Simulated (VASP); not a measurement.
# Si23C24 (a cell with a defect) in VASP: single point with PBE

Aim: the single point of Si23C24 (a cell with a defect) with PBE.

All numbers are computed with VASP 6.6.1; they aren't measurements. Logs are shortened: lines on timing, memory, paths and dates and some standing lists are left out, and cuts for length are marked.

### Step 1. The cell of the first run

The cell holds a defect, 47 atoms: a = 6.190 Å, b = 6.190 Å, c = 15.170 Å, α = 90.00°, β = 90.00°, γ = 120.00°.

### Step 2. Single point, PBE, collinear spin (atoms taken out, then relaxed in part)

INCAR reads:

```
  PREC = Accurate
  ENCUT = 520
  EDIFF = 1E-7
  ISMEAR = -1
  SIGMA = 0.01
  LREAL = Auto
  LASPH = True
  NELM = 150
  ALGO = Normal
  ISIF = 2
  LWAVE = False
  LCHARG = False
  ISPIN = 2
  MAGMOM = 0 0 0 0 0 0 0 0 0 0 0 0 0 0 0 0 0 0 0 0 0 0 0 0.5 0.5 0 0.5 0 0 0 0 0 0 0 0 0 0 0 0 0.5 0 0 0 0 0 0 0
  LORBIT = 11
  GGA = PE
  NBANDS = 127
  LUSENCCL = False
```

KPOINTS reads:

```
regular mesh
0
Gamma
  4 4 2
```

POSCAR reads:

```
Si23C24
1.0
    6.1900000000      0.0000000000      0.0000000000
   -3.0950000000      5.3606972494      0.0000000000
    0.0000000000      0.0000000000     15.1700000000
Si C
23 24
Direct
   -0.0030428061     -0.0060856122      0.1271741077
   -0.0030753015      0.5030726606      0.1271702357
    0.4999920313     -0.0000159374      0.1267907170
    0.5061479620      0.5030726606      0.1271702357
    0.0002453938      0.0004907875      0.6251888231
    0.0002450471      0.4997309524      0.6251852568
    0.4999940360     -0.0000119280      0.6244708848
    0.4994859053      0.4997309524      0.6251852568
    0.1666619349      0.3333238698      0.2917136090
    0.1674642248      0.8337375241      0.2937747736
    0.6662534283      0.3325068566      0.2937815364
    0.6662732992      0.8337375241      0.2937747736
    0.3312739973      0.1687121506      0.7915701976
    0.3312810038      0.6625620076      0.7915664663
    0.8374381533      0.1687121506      0.7915701976
    0.8333311836      0.6666623672      0.7909875037
    0.1737474884      0.8369115306      0.9534854548
    0.6631031908      0.3262063817      0.9534692556
    0.6631640423      0.8369115306      0.9534854548
    0.3329055372      0.1670758954      0.4590122663
    0.3329116535      0.6658233070      0.4590040076
    0.8341703581      0.1670758954      0.4590122663
    0.8333293278      0.6666586557      0.4591430176
   -0.0284636798     -0.0569273596      0.0048145346
   -0.0286303925      0.5285863770      0.0048279495
    0.4999920262     -0.0000159476      0.0001631041
    0.5572167695      0.5285863770      0.0048279495
   -0.0000861596     -0.0001723191      0.4999274348
   -0.0000835067      0.5000716167      0.4999220515
    0.4999948495     -0.0000103011      0.4988799672
    0.5001551234      0.5000716167      0.4999220515
    0.1666839080      0.3333678161      0.1634286732
    0.1687683509      0.8343844392      0.1696525267
    0.6656081150      0.3312162301      0.1696638190
    0.6656160883      0.8343844392      0.1696525267
    0.3338305628      0.1661460145      0.6658322875
    0.3338275394      0.6676550788      0.6658249260
    0.8323154518      0.1661460145      0.6658322875
    0.8333251648      0.6666503296      0.6665004610
    0.1666614860      0.3333229720      0.8263780736
    0.1678437712      0.8339125225      0.8312100128
    0.6660736440      0.3321472880      0.8312024199
    0.6660687512      0.8339125225      0.8312100128
    0.3326828815      0.1672965848      0.3340147853
    0.3326908492      0.6653816983      0.3340028601
    0.8346137033      0.1672965848      0.3340147853
    0.8333269444      0.6666538889      0.3342185509
```

Potentials or basis: VASP PAW PBE potentials, release 64 (Si, C).

Started as:

```console
$ cat potpaw_PBE.64/Si/POTCAR potpaw_PBE.64/C/POTCAR > POTCAR
$ mpirun -np 1 vasp_std > vasp.out
```

OUTCAR:

```text
PREC = Accurate
   ENCUT = 520
   EDIFF = 1E-7
   ISMEAR = -1
   LREAL = Auto
   LASPH = True
   NELM = 150
   ISIF = 2
   ISPIN = 2
   LORBIT = 11
   GGA = PE

 ion  position               nearest neighbor table
   1  0.997  0.994  0.127-  24 1.88  33 1.89  35 1.89  32 1.90   2 3.04   4 3.04  10 3.09  12 3.09
                             9 3.09   3 3.10   3 3.10
   2  0.997  0.503  0.127-  25 1.88  33 1.89  34 1.89  32 1.90   4 3.04   1 3.04  10 3.09  11 3.09
                             9 3.09   3 3.10   3 3.10
   3  0.500  1.000  0.127-  35 1.89  33 1.89  34 1.89  26 1.92   4 3.10   2 3.10   1 3.10   1 3.10
                             2 3.10   4 3.10  12 3.10  10 3.10  11 3.10
   4  0.506  0.503  0.127-  27 1.88  35 1.89  34 1.89  32 1.90   2 3.04   1 3.04  12 3.09  11 3.09
                             9 3.09   3 3.10   3 3.10
   5  0.000  0.000  0.625-  36 1.89  38 1.89  39 1.90  28 1.90  13 3.09  15 3.09  16 3.09  20 3.09
                            22 3.09  23 3.09   8 3.09   6 3.09   7 3.10   7 3.10   6 3.10   8 3.10
   6  0.000  0.500  0.625-  37 1.89  38 1.89  39 1.90  29 1.90  15 3.09  14 3.09  16 3.09  22 3.09
                            21 3.09  23 3.09   5 3.09   8 3.09   7 3.10   7 3.10   8 3.10   5 3.10
   7  0.500  1.000  0.624-  36 1.89  38 1.89  37 1.89  30 1.91  22 3.08  20 3.08  21 3.08   8 3.10
                             6 3.10   5 3.10   5 3.10   6 3.10   8 3.10  14 3.11  13 3.11  15 3.11
   8  0.499  0.500  0.625-  37 1.89  36 1.89  39 1.90  31 1.90  13 3.09  14 3.09  16 3.09  20 3.09
                            21 3.09  23 3.09   5 3.09   6 3.09   7 3.10   7 3.10   6 3.10   5 3.10
   9  0.167  0.333  0.292-  45 1.89  44 1.89  46 1.89  32 1.95   1 3.09   4 3.09   2 3.09  10 3.10
                            12 3.10  11 3.10  11 3.10  12 3.10  10 3.10  21 3.10  20 3.10  22 3.10
  10  0.167  0.834  0.294-  33 1.88  44 1.89  45 1.89  47 1.89  21 3.08  20 3.08  23 3.08   2 3.09
                             1 3.09  11 3.09  12 3.09   9 3.10   9 3.10   3 3.10  12 3.10  11 3.10
  11  0.666  0.333  0.294-  34 1.88  46 1.89  44 1.89  47 1.89  22 3.08  20 3.08  23 3.08   2 3.09
                             4 3.09  12 3.09  10 3.09   9 3.10   9 3.10   3 3.10  10 3.10  12 3.10
  12  0.666  0.834  0.294-  35 1.88  46 1.89  45 1.89  47 1.89  21 3.08  22 3.08  23 3.08   4 3.09
[... 33 lines left out ...]
  34  0.666  0.331  0.170-  11 1.88   4 1.89   2 1.89   3 1.89
  35  0.666  0.834  0.170-  12 1.88   4 1.89   1 1.89   3 1.89
  36  0.334  0.166  0.666-   7 1.89   5 1.89   8 1.89  13 1.91
  37  0.334  0.668  0.666-   7 1.89   6 1.89   8 1.89  14 1.91
  38  0.832  0.166  0.666-   7 1.89   5 1.89   6 1.89  15 1.91
  39  0.833  0.667  0.667-  16 1.89   5 1.90   6 1.90   8 1.90
  40  0.167  0.333  0.826-  13 1.84  15 1.84  14 1.84
  41  0.168  0.834  0.831-  17 1.86  14 1.89  13 1.89  16 1.89
  42  0.666  0.332  0.831-  18 1.86  15 1.89  13 1.89  16 1.89
  43  0.666  0.834  0.831-  19 1.86  14 1.89  15 1.89  16 1.89
  44  0.333  0.167  0.334-  10 1.89  11 1.89   9 1.89  20 1.90
  45  0.333  0.665  0.334-  12 1.89  10 1.89   9 1.89  21 1.90
  46  0.835  0.167  0.334-  12 1.89  11 1.89   9 1.89  22 1.90
  47  0.833  0.667  0.334-  10 1.89  12 1.89  11 1.89  23 1.90

  LATTYP: Found a hexagonal cell.
 ALAT       =     6.1900000000
 C/A-ratio  =     2.4507269790

  Lattice vectors:

[... 281 lines left out ...]

 k-point     1 :       0.0000    0.0000    0.0000
  band No.  band energies     occupation
      1      -7.7581      1.00000
      2      -7.2631      1.00000
      3      -7.1349      1.00000
      4      -5.7390      1.00000
      5      -5.7090      1.00000
      6      -4.4076      1.00000
[... 1515 lines left out ...]
    105      12.4384      0.00000
    106      12.4643      0.00000
 Fermi energy:         8.2194772989

 spin component 2

 k-point     1 :       0.0000    0.0000    0.0000
  band No.  band energies     occupation
      1      -7.7581      1.00000
      2      -7.2631      1.00000
      3      -7.1349      1.00000
      4      -5.7390      1.00000
      5      -5.7090      1.00000
      6      -4.4076      1.00000
[... 1515 lines left out ...]
    105      12.4384      0.00000
    106      12.4643      0.00000
 [bands above 106 left out]

------------------------ aborting loop because EDIFF is reached ----------------------------------------

  FORCE on cell =-STRESS in cart. coord.  units (eV):
  Direction    XX          YY          ZZ          XY          YZ          ZX
  --------------------------------------------------------------------------------------
  -------------------------------------------------------------------------------------
  Total        1.7766348      1.7806901      8.9495852      0.0000000      0.0120704      0.0000000
  in kB        5.6547216      5.6676291     28.4849840      0.0000000      0.0384179      0.0000000
  external PRESSURE =      13.2691116 kB  Pullay stress =       0.0000000 kB

 VOLUME and BASIS-vectors are now :
 -----------------------------------------------------------------------------
  energy-cutoff  :      520.00
  volume of cell :      503.38
      direct lattice vectors                 reciprocal lattice vectors
     6.190000000  0.000000000  0.000000000     0.161550889  0.093271449 -0.000000000
    -3.095000000  5.360697249  0.000000000     0.000000000  0.186542898  0.000000000
     0.000000000  0.000000000 15.170000000     0.000000000 -0.000000000  0.065919578

 POSITION                                       TOTAL-FORCE (eV/Angst)
 -----------------------------------------------------------------------------------
      3.09500      5.32807      1.92923        -0.000000     -0.002685     -0.006848
      4.61395      2.69682      1.92917        -0.002554      0.000200     -0.004408
      0.00000      5.36061      1.92342        -0.000000      0.001954      0.002064
      1.57605      2.69682      1.92917         0.002554      0.000200     -0.004408
      0.00000      0.00263      9.48411        -0.000000     -0.001189      0.000776
     -1.54515      2.67891      9.48406        -0.001247      0.000613      0.000810
[... 39 lines left out ...]
      4.64848      0.89683      5.06700        -0.007851     -0.004605      0.001237
      3.09500      3.57373      5.07010        -0.000000      0.000187      0.008374
 -----------------------------------------------------------------------------------
    total drift:                                0.000000      0.000956     -0.014763

  FREE ENERGIE OF THE ION-ELECTRON SYSTEM (eV)
  ---------------------------------------------------
  free  energy   TOTEN  =      -349.3040435617 eV

  energy  without entropy=     -349.3040435617  energy(sigma->0) =     -349.30404356

 total charge

# of ion       s       p       d       tot
------------------------------------------
    1        0.707   0.971   0.000   1.678
    2        0.707   0.971   0.000   1.678
    3        0.705   0.955   0.000   1.659
    4        0.707   0.971   0.000   1.678
    5        0.707   0.963   0.000   1.670
    6        0.707   0.963   0.000   1.670
[... 39 lines left out ...]
   46        0.837   1.700   0.000   2.537
   47        0.836   1.699   0.000   2.535
--------------------------------------------------
tot         36.558  62.472   0.000  99.030

 magnetization (x)

# of ion       s       p       d       tot
------------------------------------------
    1        0.000   0.000   0.000   0.000
    2        0.000   0.000   0.000   0.000
    3        0.000   0.000   0.000   0.000
    4        0.000   0.000   0.000   0.000
    5       -0.000  -0.000   0.000  -0.000
    6       -0.000  -0.000   0.000  -0.000
[... 39 lines left out ...]
   46       -0.000  -0.000   0.000  -0.000
   47       -0.000  -0.000   0.000  -0.000
--------------------------------------------------
tot          0.000   0.000   0.000   0.000
```

It took 4.4 min on 1 × NVIDIA H100 80GB with 1 thread of Intel Xeon 8481C, shared host; peak memory 2.1 GiB.

Results:

```yaml
Free_energy: -349.3040 eV
Pressure: 1.3 GPa
Largest_force: 0.022 eV/Å
Band_gap_on_the_k_mesh: 0.47 eV
Net_moment: 0.00 μB per cell
Valence_electrons_inside_the_program's_atomic_spheres: Si 1.68, 1.66, 1.67, 1.71 (each value once); C 2.43, 2.52, 2.54, 2.50, 2.53, 2.47, 2.55 (each value once)
```

Forces in eV/Å, atoms in the order of the input:
```
Si   0.000 -0.003 -0.007
Si  -0.003  0.000 -0.004
Si   0.000  0.002  0.002
Si   0.003  0.000 -0.004
Si   0.000 -0.001  0.001
Si  -0.001  0.001  0.001
Si   0.000  0.000  0.001
Si   0.001  0.001  0.001
Si   0.000  0.002  0.000
Si   0.003  0.001  0.000
Si   0.000 -0.003  0.001
Si  -0.003  0.001  0.000
Si   0.003 -0.002 -0.003
Si   0.000  0.002 -0.002
Si  -0.003 -0.002 -0.003
Si   0.000  0.000  0.003
Si  -0.013 -0.007  0.008
Si   0.000  0.015  0.010
Si   0.013 -0.007  0.008
Si   0.002 -0.001 -0.003
Si   0.000  0.002 -0.003
Si  -0.002 -0.001 -0.003
Si   0.000  0.000  0.002
C    0.000  0.003 -0.001
C    0.003 -0.002 -0.001
C    0.000 -0.001 -0.022
C   -0.003 -0.002 -0.001
C    0.000  0.003  0.002
C    0.003 -0.002  0.002
C    0.000  0.000  0.010
C   -0.003 -0.002  0.002
C    0.000  0.000  0.013
C   -0.001  0.002 -0.010
C    0.000 -0.001 -0.012
C    0.001  0.002 -0.010
C   -0.006  0.003  0.000
C    0.000 -0.006  0.002
C    0.006  0.003  0.000
C    0.000  0.000  0.010
C    0.000  0.000 -0.015
C    0.002  0.002  0.004
C    0.000 -0.002  0.005
C   -0.002  0.002  0.004
C    0.008 -0.005  0.001
C    0.000  0.010  0.003
C   -0.008 -0.005  0.001
C    0.000  0.000  0.008
```

Levels at points of the mesh, in eV from the valence-band top:
Spin up:
| k point | band 92 | band 93 | band 94 | band 95 | band 96 | band 97 |
| --- | --- | --- | --- | --- | --- | --- |
| (0.00, 0.00, 0.00) | -0.46 | -0.46 | 0.00 | 1.06 | 1.06 | 1.60 |
| (0.50, 0.00, 0.00) | -1.04 | -0.98 | -0.44 | 0.52 | 1.05 | 3.25 |
| (0.00, 0.50, 0.00) | -1.04 | -0.98 | -0.44 | 0.52 | 1.05 | 3.25 |
| (0.00, 0.00, 0.50) | -0.47 | -0.47 | -0.02 | 1.05 | 1.05 | 1.61 |
| (0.50, 0.00, 0.50) | -1.09 | -1.04 | -0.44 | 0.47 | 1.04 | 3.29 |
| (0.00, 0.50, 0.50) | -1.09 | -1.04 | -0.44 | 0.47 | 1.04 | 3.29 |
Spin down:
```
           k point  band 92  band 93  band 94  band 95  band 96  band 97
(0.00, 0.00, 0.00)    -0.46    -0.46     0.00     1.06     1.06     1.60
(0.50, 0.00, 0.00)    -1.04    -0.98    -0.44     0.52     1.05     3.25
(0.00, 0.50, 0.00)    -1.04    -0.98    -0.44     0.52     1.05     3.25
(0.00, 0.00, 0.50)    -0.47    -0.47    -0.02     1.05     1.05     1.61
(0.50, 0.00, 0.50)    -1.09    -1.04    -0.44     0.47     1.04     3.29
(0.00, 0.50, 0.50)    -1.09    -1.04    -0.44     0.47     1.04     3.29
```

Caveat: the cell differs from its parent crystal (atoms taken out, then relaxed in part).
